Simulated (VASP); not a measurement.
# ZrO2 (l.b) (Fm-3m) in VASP: single point with LDA

Aim: the single point of ZrO2 (l.b) with LDA.

All numbers are computed with VASP 6.6.1; they aren't measurements. Logs are shortened: lines on timing, memory, paths and dates and some standing lists are left out, and cuts for length are marked.

### 1 The cell of the first run

It takes space group Fm-3m (No. 225, cubic). The conventional cell has a = 5.026 Å, b = 5.026 Å, c = 5.026 Å, α = 90.00°, β = 90.00°, γ = 90.00°. Zr (site symmetry m-3m) has 8 O at 2.18 Å within 2.9 Å. O (site symmetry -43m) has 4 Zr at 2.18 Å and 6 O at 2.51 Å within 2.9 Å.

### 2 Single point, LDA

File INCAR:

```
SYSTEM = ZrO2
PREC = Accurate
ENCUT = 600
EDIFF = 1E-6
ISMEAR = 0
SIGMA = 0.02
LREAL = .False.
LASPH = .True.
NELM = 120
ALGO = Normal
ISIF = 2
LWAVE = .False.
LCHARG = .True.
LELF = .True.
LVHAR = .True.
NBANDS = 19
GGA_COMPAT = .False.
```

File KPOINTS:

```
regular mesh
0
Gamma
  8 8 8
  0 0 0
```

File POSCAR:

```
ZrO2
1.0
    0.0000000000      2.5132362119      2.5132362119
    2.5132362119      0.0000000000      2.5132362119
    2.5132362119      2.5132362119      0.0000000000
Zr O
1 2
Direct
    0.0000000000      0.0000000000      0.0000000000
    0.2500000000      0.2500000000      0.2500000000
    0.7500000000      0.7500000000      0.7500000000
```

Potentials or basis: VASP PAW LDA potentials, release 64 (Zr_sv, O).

Launch:

```bash
cat potpaw_LDA.64/Zr_sv/POTCAR potpaw_LDA.64/O/POTCAR > POTCAR
mpirun -np 1 vasp_std > vasp.out
```

OUTCAR:

```text
SYSTEM = ZrO2
   PREC = Accurate
   ENCUT = 600
   EDIFF = 1E-6
   ISMEAR = 0
   LREAL = .False.
   LASPH = .True.
   NELM = 120
   ISIF = 2

 ion  position               nearest neighbor table
   1  0.000  0.000  0.000-   3 2.18   3 2.18   3 2.18   2 2.18   3 2.18   2 2.18   2 2.18   2 2.18

   2  0.250  0.250  0.250-   1 2.18   1 2.18   1 2.18   1 2.18
   3  0.750  0.750  0.750-   1 2.18   1 2.18   1 2.18   1 2.18

  LATTYP: Found a face centered cubic cell.
 ALAT       =     5.0264724238

  Lattice vectors:

 A1 = (   0.0000000000,   2.5132362119,   2.5132362119)
 A2 = (   2.5132362119,   0.0000000000,   2.5132362119)
 A3 = (   2.5132362119,   2.5132362119,   0.0000000000)

Analysis of symmetry for initial positions (statically):
=====================================================================
 Subroutine PRICEL returns:
 Original cell was already a primitive cell.

 Routine SETGRP: Setting up the symmetry group for a
 face centered cubic supercell.

 Subroutine GETGRP returns: Found 48 space group operations
 (whereof 48 operations were pure point group operations)
 out of a pool of 48 trial point group operations.

The static configuration has the point symmetry O_h .

Analysis of symmetry for dynamics (positions and initial velocities):
=====================================================================
 Subroutine PRICEL returns:
 Original cell was already a primitive cell.

 Routine SETGRP: Setting up the symmetry group for a
 face centered cubic supercell.

 Subroutine GETGRP returns: Found 48 space group operations
 (whereof 48 operations were pure point group operations)
 out of a pool of 48 trial point group operations.

The dynamic configuration has the point symmetry O_h .

 Subroutine INISYM returns: Found 48 space group operations
 (whereof 48 operations are pure point group operations),
 and found     1 'primitive' translations

----------------------------------------------------------------------------------------

                                     Primitive cell

  volume of cell :      31.7490

  direct lattice vectors                    reciprocal lattice vectors
     0.000000000  2.513236212  2.513236212    -0.198946680  0.198946680  0.198946680
     2.513236212  0.000000000  2.513236212     0.198946680 -0.198946680  0.198946680
     2.513236212  2.513236212  0.000000000     0.198946680  0.198946680 -0.198946680
[... 78 lines left out ...]
   ISTART =      0    job   : 0-new  1-cont  2-samecut
   ICHARG =      2    charge: 1-file 2-atom 10-const
   ISPIN  =      1    spin polarized calculation?
   LNONCOLLINEAR =      F non collinear calculations
   LSORBIT =      F    spin-orbit coupling
   LASPH  =      T    aspherical Exc in radial PAW
   ENCUT  =  600.0 eV  44.10 Ry    6.64 a.u.   7.10  7.10  7.10*2*pi/ulx,y,z
   NELM   =    120;   NELMIN=  2; NELMDL= -5     # of ELM steps
   EDIFF  = 0.1E-05   stopping-criterion for ELM
   LREAL  =      F    real-space projection
   EDIFFG = 0.1E-04   stopping-criterion for IOM
   NSW    =      0    number of steps for IOM
   IBRION =     -1    ionic relax: 0-MD 1-quasi-New 2-CG
   NFREE  =      0    steps in history (QN), initial steepest desc. (CG)
   ISIF   =      2    stress and relaxation
   ISYM   =      2    0-nonsym 1-usesym 2-fastsym
   POTIM  = 0.5000    time-step for ionic-motion
   TEBEG  =    0.0;   TEEND  =   0.0 temperature during run
   PSTRESS=    0.0 pullay stress
   NELECT =      24.0000    total number of electrons
   NUPDOWN=      -1.0000    fix difference up-down
   EMIN   =  10.00;   EMAX   =-10.00  energy-range for DOS
   EFERMI =   0.00;   METHOD = LEGACY
   ISMEAR =     0;   SIGMA  =   0.02  broadening in eV -4-tet -1-fermi 0-gaus
   EFERMI_NEDOS =   21; number of points for ismear=-14 and -15
   IALGO  =     38    algorithm
   IMIX   =      4    mixing-type and parameters
     AMIX     =   0.40;   BMIX     =  1.00
     AMIX_MAG =   1.60;   BMIX_MAG =  1.00
  volume/ion in A,a.u.               =      10.58        71.42
  Fermi-wavevector in a.u.,A,eV,Ry     =   1.491312  2.818172 30.259526  2.224012
  Thomas-Fermi vector in A             =   2.603983
   LORBIT       =      0    0 simple, 1 ext, 2 COOP (PROOUT), +10 PAW based schemes
   GGA     = CA    functional components
   LHFCALC =     F    Hartree Fock is set to
   AEXX    =    0.0000 exact exchange contribution
   IVDW    =     0    specifies the selected vdW correction
   LEPSILON=     F    determine dielectric tensor
   LRPA    =     F    only Hartree local field effects (RPA)
 non-spin polarized calculation
 Gauss-broadening in eV      SIGMA  =   0.02
  energy-cutoff  :      600.00
  volume of cell :       31.75
 maximum number of plane-waves:      1068
   NGX = 15   NGY = 15   NGZ = 15

 number of electron      23.9999996 magnetization

 Free energy of the ion-electron system (eV)
  ---------------------------------------------------
  ext. energy  EPLUGINS =         0.00000000
  ---------------------------------------------------
  free energy    TOTEN  =       -31.37224165 eV

  energy without entropy =      -31.37224165  energy(sigma->0) =      -31.37224165

 E-fermi :   7.6305     XC(G=0): -12.4753

 val. band max:        7.3772049971   @ k =   0.5000   0.5000   0.0000
 cond. band min:      10.7074229270   @ k =   0.0000   0.0000   0.0000
 fundamental gap:      3.3302179298
 Fermi energy:         7.6304627095

 k-point     1 :       0.0000    0.0000    0.0000
  band No.  band energies     occupation
      1     -40.1865      2.00000
      2     -18.1775      2.00000
      3     -18.1775      2.00000
      4     -18.1775      2.00000
      5     -10.7304      2.00000
      6      -7.9181      2.00000
[... 505 lines left out ...]
      6      -8.5092      2.00000
[... 11 lines left out ...]
     18      18.0253      0.00000
     19      22.2988      0.00000

 [... further k-points ...]
[... 5 lines left out ...]
  --------------------------------------------------------------------------------------
  -------------------------------------------------------------------------------------
  Total        0.1092786      0.1092786      0.1092786      0.0000000     -0.0000000      0.0000000
  in kB        5.5146228      5.5146228      5.5146228      0.0000000     -0.0000000      0.0000000
  external PRESSURE =       5.5146228 kB  Pullay stress =       0.0000000 kB

 VOLUME and BASIS-vectors are now :
 -----------------------------------------------------------------------------
  energy-cutoff  :      600.00
  volume of cell :       31.75
      direct lattice vectors                 reciprocal lattice vectors
     0.000000000  2.513236212  2.513236212    -0.198946680  0.198946680  0.198946680
     2.513236212  0.000000000  2.513236212     0.198946680 -0.198946680  0.198946680
     2.513236212  2.513236212  0.000000000     0.198946680  0.198946680 -0.198946680

 POSITION                                       TOTAL-FORCE (eV/Angst)
 -----------------------------------------------------------------------------------
      0.00000      0.00000      0.00000         0.000000      0.000000     -0.000000
      1.25662      1.25662      1.25662         0.000000      0.000000      0.000000
      3.76985      3.76985      3.76985        -0.000000     -0.000000     -0.000000
 -----------------------------------------------------------------------------------
    total drift:                                0.000000      0.000000      0.000000

  FREE ENERGIE OF THE ION-ELECTRON SYSTEM (eV)
  ---------------------------------------------------
  free  energy   TOTEN  =       -31.3722416479 eV

  energy  without entropy=      -31.3722416479  energy(sigma->0) =      -31.37224165
```

OSZICAR:

```text
N       E                     dE             d eps       ncg     rms          rms(c)
DAV:   1     0.197014176146E+03    0.19701E+03   -0.15483E+04  1102   0.145E+03
DAV:   2    -0.276683649955E+02   -0.22468E+03   -0.21854E+03  1330   0.366E+02
DAV:   3    -0.372118422617E+02   -0.95435E+01   -0.94830E+01  1460   0.732E+01
DAV:   4    -0.374911402609E+02   -0.27930E+00   -0.27873E+00  1559   0.972E+00
DAV:   5    -0.374947625200E+02   -0.36223E-02   -0.36219E-02  1319   0.109E+00    0.265E+01
DAV:   6    -0.315551145806E+02    0.59396E+01   -0.22090E+01  1185   0.391E+01    0.959E+00
DAV:   7    -0.314401852478E+02    0.11493E+00   -0.10119E+00  1330   0.783E+00    0.778E+00
DAV:   8    -0.313948721743E+02    0.45313E-01   -0.39171E-01  1248   0.554E+00    0.350E+00
DAV:   9    -0.313723233764E+02    0.22549E-01   -0.71327E-02  1224   0.232E+00    0.436E-01
DAV:  10    -0.313724349084E+02   -0.11153E-03   -0.40406E-03  1349   0.622E-01    0.364E-01
DAV:  11    -0.313722416971E+02    0.19321E-03   -0.76032E-04  1204   0.281E-01    0.305E-02
DAV:  12    -0.313722442776E+02   -0.25805E-05   -0.39219E-05  1441   0.445E-02    0.360E-02
DAV:  13    -0.313722415971E+02    0.26805E-05   -0.92426E-06  1281   0.244E-02    0.265E-03
DAV:  14    -0.313722416479E+02   -0.50744E-07   -0.71428E-07   736   0.897E-03
   1 F= -.31372242E+02 E0= -.31372242E+02  d E =-.151972E-73
```

It took 17 s on 1 thread of Intel Xeon 6975P-C, shared host; peak memory 0.15 GiB.

Results:

- Free energy: -31.3722 eV
- Pressure: 0.6 GPa
- Band gap on the k mesh: 3.33 eV, indirect (least direct gap 3.79 eV)

A k mesh can miss the band edges. Expect the measured gap to be larger: semilocal functionals such as LDA lack the derivative discontinuity.
